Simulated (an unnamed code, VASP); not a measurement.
# One calculation of PbS5, two programs

INCAR

```
ALGO     = Normal         # electronic algorithm
EDIFF    = 1E-6           # SCF threshold, eV
EDIFFG   = -0.01          # ionic threshold
ENCUT    = 600            # plane-wave cutoff, eV
GGA      = PE             # functional
IBRION   = 2              # ionic algorithm
ISIF     = 3              # what is computed and relaxed
ISMEAR   = 0              # smearing method
LASPH    = True           # aspherical terms in the spheres
LCHARG   = False          # write CHGCAR
LREAL    = False          # projectors in reciprocal space
LWAVE    = False          # write WAVECAR
NELM     = 100            # most SCF steps
NSW      = 100            # ionic steps
PREC     = Accurate       # precision mode
SIGMA    = 0.1            # smearing width, eV
```

File KPOINTS:

```
k-points
0
Gamma
  8 8 8
```

The input POSCAR:

```
PbS5
1.0
    0.0000000000      4.8218139412      4.8218139412
    4.8218139412      0.0000000000      4.8218139412
    4.8218139412      4.8218139412      0.0000000000
Pb S
1 5
Direct
    0.5000000000      0.5000000000      0.5000000000
    0.6583664051      0.0249007848      0.6583664051
    0.6583664051      0.6583664051      0.6583664051
    0.0249007848      0.6583664051      0.6583664051
    0.6583664051      0.6583664051      0.0249007848
    0.2500000000      0.2500000000      0.2500000000
```

Input for the unnamed code:

```yaml
crystal:
  lattice:
    - [0.0, 4.8218139412, 4.8218139412]
    - [4.8218139412, 0.0, 4.8218139412]
    - [4.8218139412, 4.8218139412, 0.0]
  atoms:
    - { symbol: Pb, position: [0.5, 0.5, 0.5] }
    - { symbol: S, position: [0.6583664051, 0.0249007848, 0.6583664051] }
    - { symbol: S, position: [0.6583664051, 0.6583664051, 0.6583664051] }
    - { symbol: S, position: [0.0249007848, 0.6583664051, 0.6583664051] }
    - { symbol: S, position: [0.6583664051, 0.6583664051, 0.0249007848] }
    - { symbol: S, position: [0.25, 0.25, 0.25] }
basis:
  ecutwfc: 420
kpoints:
  mp_grid: { grid: [8, 8, 8] }
hamiltonian:
  xc: pbe
scf:
  occupations: { method: gaussian, width: 0.1 }
output:
  forces: true
  stress: true
  eigenvalues: true
  write_density: true
  write_potential: true
  elf: true
  volumetric_format: npy
relax:
  adjacent_minimum: "off"
  f_tol: 0.01
  max_steps: 80
  cell: { stress_tol: 0.05 }
```

Alike in both runs: task relaxation of cell and atoms; functional PBE; k mesh 8 × 8 × 8; occupations gaussian, width 0.1 eV; no spin polarisation.

```csv
,VASP,unnamed code
version,VASP 6.6.1,unnamed code
potentials or method,"VASP PAW PBE potentials, release 64 (Pb_d, S)","scalar-relativistic, plane waves, PAW"
plane-wave cutoff (eV),600,420
valence electrons in the cell,44,44
```

```csv
,VASP,unnamed code,unnamed code less VASP
"gap on the k mesh at the Fermi level, each at its own relaxed structure (eV)",none,none,-
relaxed volume (Å³/atom),37.34,37.37,+0.028
relaxed length of the cell vector where the two differ most in proportion (Å),6.817,6.819,+0.0017
```

A gap of «none» marks a metal or a gap that the smearing closes. The unnamed code's warnings: xc potential rough in thin density.

Spin-orbit coupling is off throughout.

Run times:

|  | unnamed code | VASP |
| --- | --- | --- |
| wall time | 32 s | not given |
| run on | 1 thread | 1 core |
| processor | AMD EPYC 7B13 (Zen 3) | Intel Xeon 6975P-C (Granite Rapids) |
| launch command | `dft run input.yaml --threads 1 --pin off --max-ram 2560MiB --backend cpu --events-out ev --progress --plain --runs-dir out` | `mpirun -np 1 vasp_std > vasp.out` |

Each time is that of a single run on a shared host, so it is rough. The unnamed code's time covers its whole relaxation, of 2 steps. The unnamed code was a development build. These times show the scale of the cost.
